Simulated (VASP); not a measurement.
Ni10O: single point with PBE+D3(BJ)

System: Ni10O, a slab with vacuum.

```
Ni O
1.0
     3.47819    0.00000    0.00000
     0.00000    3.47819    0.00000
     0.00000    0.00000   25.95637
Ni O
10 1
Direct
  0.00000 0.50000 0.32747
  0.50000 0.00000 0.32747
  0.50000 0.50000 0.39447
  0.00000 0.00000 0.39447
  0.00000 0.50000 0.46236
  0.50000 0.00000 0.46192
  0.50000 0.50000 0.52960
  0.00000 0.00000 0.52960
  0.00000 0.50000 0.60015
  0.50000 0.00000 0.59482
  0.50000 0.00000 0.65816
```

| Property | Result |
| --- | --- |
| Program | VASP 6.6.1 |
| Task | single point |
| Functional | PBE |
| Dispersion | D3(BJ) |
| Potentials or basis | VASP PAW PBE potentials, release 64 (Ni, O) |
| Cutoff | 520 eV |
| k mesh | 8 × 8 × 1 |
| Occupations | gaussian, width 0.1 eV |
| Spin | collinear spin, ferromagnetic start |
| Starting moments | [0.84, 0.84, 0.74, 0.74, 0.74, 0.74, 0.74, 0.74, 0.83, 0.83, 2.0] μB |
| Dipole correction | yes |
| Further INCAR settings | ALGO = Normal; EDIFF = 1e-06; NBANDS = 68 |

```json
{
 "Largest force": "0.166 eV/Å",
 "Net moment": "7.51 μB per cell",
 "Site moments": "Ni +0.73, +0.65, +0.66, +0.74, +0.80 (each value once); O +0.59 μB",
 "Valence electrons inside the program's atomic spheres": "Ni 9.17, 9.16, 9.35, 9.36, 9.06, 9.59 (each value once); O 4.80",
 "Dispersion energy per atom": "-0.340 eV"
}
```

Forces in eV/Å, atoms in the order of the input:
```
Ni   0.000  0.000  0.152
Ni   0.000  0.000  0.166
Ni   0.000  0.000 -0.154
Ni   0.000  0.000 -0.154
Ni   0.000  0.000  0.009
Ni   0.000  0.000 -0.005
Ni   0.000  0.000 -0.014
Ni   0.000  0.000 -0.014
Ni   0.000  0.000  0.032
Ni   0.000  0.000 -0.155
O    0.000  0.000  0.138
```

Levels at points of the mesh, in eV from the Fermi level:
Spin up:
```
           k point  band 55  band 56  band 57  band 58  band 59  band 60
(0.00, 0.00, 0.00)    -0.47    -0.43    -0.16     0.02     1.39     3.41
(0.50, 0.00, 0.00)    -0.61    -0.57    -0.21    -0.08     0.86     1.16
(0.50, 0.50, 0.00)     0.42     0.42     0.57     0.59     0.94     0.99
```
Spin down:
```
           k point  band 46  band 47  band 48  band 49  band 50  band 51  band 52  band 53
(0.00, 0.00, 0.00)     0.00     0.01     0.20     0.29     0.29     0.39     0.40     0.42
(0.50, 0.00, 0.00)    -0.59    -0.58    -0.55    -0.41    -0.28    -0.09    -0.08    -0.06
(0.50, 0.50, 0.00)    -0.20    -0.09    -0.09     0.07     0.07     0.08     0.18     0.18
```

Run time: 18 min on 4 MPI ranks on Oxide Virtual Turin-like Processor, on a shared host, peak memory 0.83 GiB a rank.

With open d or f shells a metallic result of PBE can be an artefact of self-interaction; +U or a hybrid may open a gap.
